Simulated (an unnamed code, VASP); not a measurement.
**SnGe3Te4: VASP beside the unnamed code**

```
Sn Ge Te
1.0
     4.30472    2.48533    3.73375
    -4.30472    2.48533    3.73375
     0.00000   -4.97067    3.73375
Sn Ge Te
1 3 4
Cartesian
  0.0000 0.0000 5.6978
  2.1482 -1.2403 9.2178
  -2.1482 -1.2403 9.2178
  0.0000 2.4805 9.2178
  2.1894 -1.2641 4.0301
  -2.1894 -1.2641 4.0301
  0.0000 0.0000 0.3045
  0.0000 2.5281 4.0301
```

Alike in both runs: task single point; functional PBE; k mesh 3 × 3 × 3; occupations gaussian, width 0.1 eV; no spin polarisation.

|  | VASP | unnamed code |
| --- | --- | --- |
| version | VASP 6.6.1 | unnamed code |
| potentials or method | VASP PAW PBE potentials, release 64 (Sn_d, Ge_d, Te) | scalar-relativistic, plane waves, PAW |
| plane-wave cutoff (eV) | 520 | 420 |
| valence electrons in the cell | 80 | 120 |

VASP gave:

```
gap on the k mesh at the Fermi level (eV)                     : 1.13
least direct gap on the mesh (eV)                             : 1.19
pressure (GPa)                                                : 0.0
traceless stress, the component that is largest in VASP (GPa) : 0.16
rms of the force components (eV/Å)                            : 0.030
```

Problem. Which values does the unnamed code return?

Solution. gap on the k mesh at the Fermi level (eV): 1.13; least direct gap on the mesh (eV): 1.19; pressure (GPa): 0.0; traceless stress, the component that is largest in VASP (GPa): 0.17; rms of the force components (eV/Å): 0.025.

Atom by atom the forces differ by 0.005 eV/Å (rms over components). With one functional, cell and mesh, what is left measures potentials, basis and numerics. VASP's potentials hold 80 valence electrons a cell and the unnamed code's 120, so a difference there can come from the potentials and not from the codes.

Spin-orbit coupling is off throughout.

Time and hardware:

|  | VASP | unnamed code |
| --- | --- | --- |
| wall time | not given | 2.5 s |
| run on | 1 core | 4 threads |
| processor | Intel Xeon 6975P-C (Granite Rapids) | Arm Neoverse V2 |
| launch command | `mpirun -np 1 vasp_std > vasp.out` | `dft run input.yaml --threads 4 --pin off --max-ram 8192MiB --backend cpu --events-out ev --progress --plain --runs-dir out` |

Each run was timed once on a shared host, so it is rough. A time includes anything else that the run computed. The unnamed code was a development build.
